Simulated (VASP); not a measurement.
# GaP (zincblende type) (F-43m) in VASP: further runs

The runs below take GaP (zincblende type) through single point, relaxation of cell and atoms, with PBE.

All numbers are computed with VASP 6.6.1; they aren't measurements. Logs are shortened: lines on timing, memory, paths and dates and some standing lists are left out, and cuts for length are marked.

## 1. The cell of the first run

It takes space group F-43m (No. 216, cubic). Conventional cell: a = 4.635 Å, b = 4.635 Å, c = 4.635 Å, α = 90.00°, β = 90.00°, γ = 90.00°. Ga (site symmetry -43m) has 4 P at 2.01 Å within 2.7 Å. P (site symmetry -43m) has 4 Ga at 2.01 Å within 2.7 Å.

## 2. Single point, PBE

Input file INCAR:

```
SYSTEM = GaP
ALGO     = Normal         ! electronic algorithm
EDIFF    = 1E-6           ! SCF threshold, eV
ENCUT    = 500            ! plane-wave cutoff, eV
GGA      = PE             ! functional
GGA_COMPAT= .FALSE.      
ISIF     = 2              ! what is computed and relaxed
ISMEAR   = -1             ! smearing method
LASPH    = .TRUE.         ! aspherical terms in the spheres
LCHARG   = .FALSE.        ! write CHGCAR
LREAL    = .FALSE.        ! projectors in reciprocal space
LWAVE    = .FALSE.        ! write WAVECAR
NBANDS   = 16             ! bands
NELM     = 120            ! most SCF steps
PREC     = Accurate       ! precision mode
SIGMA    = 0.1            ! smearing width, eV
```

Input file KPOINTS:

```
k-points
0
G
  14 14 14
  0 0 0
```

Input file POSCAR:

```
GaP
1.0
    0.0000000000      2.3176416127      2.3176416127
    2.3176416127      0.0000000000      2.3176416127
    2.3176416127      2.3176416127      0.0000000000
Ga P
1 1
Direct
    0.0000000000      0.0000000000      0.0000000000
    0.2500000000      0.2500000000      0.2500000000
```

Potentials or basis: VASP PAW PBE potentials, release 64 (Ga_d, P).

Command:

```bash
> cat potpaw_PBE.64/Ga_d/POTCAR potpaw_PBE.64/P/POTCAR > POTCAR
> mpirun -np 1 vasp_std > vasp.out
```

OUTCAR:

```text
SYSTEM = GaP
   EDIFF = 1E-6
   ENCUT = 500
   GGA = PE
   ISIF = 2
   ISMEAR = -1
   LASPH = .TRUE.
   LREAL = .FALSE.
   NELM = 120
   PREC = Accurate

 ion  position               nearest neighbor table
   1  0.000  0.000  0.000-   2 2.01   2 2.01   2 2.01   2 2.01
   2  0.250  0.250  0.250-   1 2.01   1 2.01   1 2.01   1 2.01

  LATTYP: Found a face centered cubic cell.
 ALAT       =     4.6352832254

  Lattice vectors:

 A1 = (   0.0000000000,   2.3176416127,   2.3176416127)
 A2 = (   2.3176416127,   0.0000000000,   2.3176416127)
 A3 = (   2.3176416127,   2.3176416127,   0.0000000000)

Analysis of symmetry for initial positions (statically):
=====================================================================
 Subroutine PRICEL returns:
 Original cell was already a primitive cell.

 Routine SETGRP: Setting up the symmetry group for a
 face centered cubic supercell.

 Subroutine GETGRP returns: Found 24 space group operations
 (whereof 24 operations were pure point group operations)
 out of a pool of 48 trial point group operations.

The static configuration has the point symmetry T_d .

Analysis of symmetry for dynamics (positions and initial velocities):
=====================================================================
 Subroutine PRICEL returns:
 Original cell was already a primitive cell.

 Routine SETGRP: Setting up the symmetry group for a
 face centered cubic supercell.

 Subroutine GETGRP returns: Found 24 space group operations
 (whereof 24 operations were pure point group operations)
 out of a pool of 48 trial point group operations.

The dynamic configuration has the point symmetry T_d .

 Subroutine INISYM returns: Found 24 space group operations
 (whereof 24 operations are pure point group operations),
 and found     1 'primitive' translations

----------------------------------------------------------------------------------------

                                     Primitive cell

  volume of cell :      24.8983

  direct lattice vectors                    reciprocal lattice vectors
     0.000000000  2.317641613  2.317641613    -0.215736548  0.215736548  0.215736548
     2.317641613  0.000000000  2.317641613     0.215736548 -0.215736548  0.215736548
     2.317641613  2.317641613  0.000000000     0.215736548  0.215736548 -0.215736548

  length of vectors
     3.277640201  3.277640201  3.277640201     0.373666661  0.373666661  0.373666661

[... 78 lines left out ...]
   ENCUT  =  500.0 eV  36.75 Ry    6.06 a.u.   5.98  5.98  5.98*2*pi/ulx,y,z
   NELM   =    120;   NELMIN=  2; NELMDL= -5     # of ELM steps
   EDIFF  = 0.1E-05   stopping-criterion for ELM
   LREAL  =      F    real-space projection
   EDIFFG = 0.1E-04   stopping-criterion for IOM
   NSW    =      0    number of steps for IOM
   IBRION =     -1    ionic relax: 0-MD 1-quasi-New 2-CG
   NFREE  =      0    steps in history (QN), initial steepest desc. (CG)
   ISIF   =      2    stress and relaxation
   ISYM   =      2    0-nonsym 1-usesym 2-fastsym
   POTIM  = 0.5000    time-step for ionic-motion
   TEBEG  =    0.0;   TEEND  =   0.0 temperature during run
   PSTRESS=    0.0 pullay stress
   NELECT =      18.0000    total number of electrons
   NUPDOWN=      -1.0000    fix difference up-down
   EMIN   =  10.00;   EMAX   =-10.00  energy-range for DOS
   EFERMI =   0.00;   METHOD = LEGACY
   ISMEAR =    -1;   SIGMA  =   0.10  broadening in eV -4-tet -1-fermi 0-gaus
   EFERMI_NEDOS =   21; number of points for ismear=-14 and -15
   IALGO  =     38    algorithm
   IMIX   =      4    mixing-type and parameters
     AMIX     =   0.40;   BMIX     =  1.00
     AMIX_MAG =   1.60;   BMIX_MAG =  1.00
  volume/ion in A,a.u.               =      12.45        84.01
  Fermi-wavevector in a.u.,A,eV,Ry     =   1.469296  2.776567 29.372688  2.158832
  Thomas-Fermi vector in A             =   2.584691
   LORBIT       =      0    0 simple, 1 ext, 2 COOP (PROOUT), +10 PAW based schemes
   GGA     = PE    functional components
   LHFCALC =     F    Hartree Fock is set to
   AEXX    =    0.0000 exact exchange contribution
   IVDW    =     0    specifies the selected vdW correction
   LEPSILON=     F    determine dielectric tensor
   LRPA    =     F    only Hartree local field effects (RPA)
 non-spin polarized calculation
  energy-cutoff  :      500.00
  volume of cell :       24.90
 maximum number of plane-waves:       644
   NGX = 11   NGY = 11   NGZ = 11

 number of electron      18.0000005 magnetization

 Free energy of the ion-electron system (eV)
  ---------------------------------------------------
  ext. energy  EPLUGINS =         0.00000000
  ---------------------------------------------------
  free energy    TOTEN  =        -5.13185969 eV

  energy without entropy =       -5.13003215  energy(sigma->0) =       -5.13094592

 E-fermi :  11.2749     XC(G=0): -12.2418

 val. band max:       11.2176566115   @ k =   0.0000   0.0000   0.0000
 cond. band min:      11.3887259624   @ k =   0.5000   0.5000   0.0000
 fundamental gap:      0.1710693510
 Fermi energy:        11.2749106311

 k-point     1 :       0.0000    0.0000    0.0000
  band No.  band energies     occupation
      1      -6.1958      2.00000
      2      -5.4245      2.00000
      3      -5.4245      2.00000
      4      -5.4245      2.00000
      5      -5.0664      2.00000
      6      -5.0664      2.00000
[... 433 lines left out ...]
      3      -5.3296      2.00000
      4      -5.1400      2.00000
      5      -5.0315      2.00000
      6      -4.3728      2.00000
[... 8 lines left out ...]
     15      22.1496      0.00000
     16      24.6500      0.00000

 [... further k-points ...]

------------------------ aborting loop because EDIFF is reached ----------------------------------------

  FORCE on cell =-STRESS in cart. coord.  units (eV):
  Direction    XX          YY          ZZ          XY          YZ          ZX
  --------------------------------------------------------------------------------------
  -------------------------------------------------------------------------------------
  Total       18.4881690     18.4881690     18.4881690     -0.0000000      0.0000000     -0.0000000
  in kB     1189.6950382   1189.6950382   1189.6950382     -0.0000000      0.0000000     -0.0000000
  external PRESSURE =    1189.6950382 kB  Pullay stress =       0.0000000 kB

 VOLUME and BASIS-vectors are now :
 -----------------------------------------------------------------------------
  energy-cutoff  :      500.00
  volume of cell :       24.90
      direct lattice vectors                 reciprocal lattice vectors
     0.000000000  2.317641613  2.317641613    -0.215736548  0.215736548  0.215736548
     2.317641613  0.000000000  2.317641613     0.215736548 -0.215736548  0.215736548
     2.317641613  2.317641613  0.000000000     0.215736548  0.215736548 -0.215736548

 POSITION                                       TOTAL-FORCE (eV/Angst)
 -----------------------------------------------------------------------------------
      0.00000      0.00000      0.00000        -0.000000     -0.000000     -0.000000
      1.15882      1.15882      1.15882         0.000000      0.000000      0.000000
 -----------------------------------------------------------------------------------
    total drift:                                0.000003      0.000003      0.000002

  FREE ENERGIE OF THE ION-ELECTRON SYSTEM (eV)
  ---------------------------------------------------
  free  energy   TOTEN  =        -5.1318596906 eV

  energy  without entropy=       -5.1300321519  energy(sigma->0) =       -5.13094592
```

stdout:

```text
POSCAR found type information on POSCAR GaP
 POSCAR found :  2 types and       2 ions
 scaLAPACK will be used
 LDA part: xc-table for (Slater+PW92), standard interpolation
 POSCAR, INCAR and KPOINTS ok, starting setup
 FFT: planning ... GRIDC
 FFT: planning ... GRID_SOFT
 FFT: planning ... GRID
 WAVECAR not read
 entering main loop
```

Run time: 18 s. Hardware: 1 thread of Intel Xeon 8259CL, shared host; peak memory 0.16 GiB.

What came out:

```
Free energy            : -5.1319 eV
Pressure               : 119.0 GPa
Band gap on the k mesh : 0.17 eV (least direct gap 3.20 eV)
```

Levels at points of the mesh, in eV from the valence-band top:
```csv
k point,band 6,band 7,band 8,band 9,band 10,band 11,band 12,band 13
"(0.00, 0.00, 0.00)",-16.28,0.00,0.00,0.00,3.20,3.20,3.20,5.89
"(0.50, 0.00, 0.00)",-13.14,-10.57,-2.10,-2.10,3.01,3.99,3.99,8.46
"(0.50, 0.50, 0.00)",-11.66,-9.83,-4.99,-4.99,0.17,0.54,13.08,13.67
```

Caveat: the cell stands under pressure; semilocal functionals underestimate gaps, and a narrow one can read as zero.

[end of part 1 of 2]
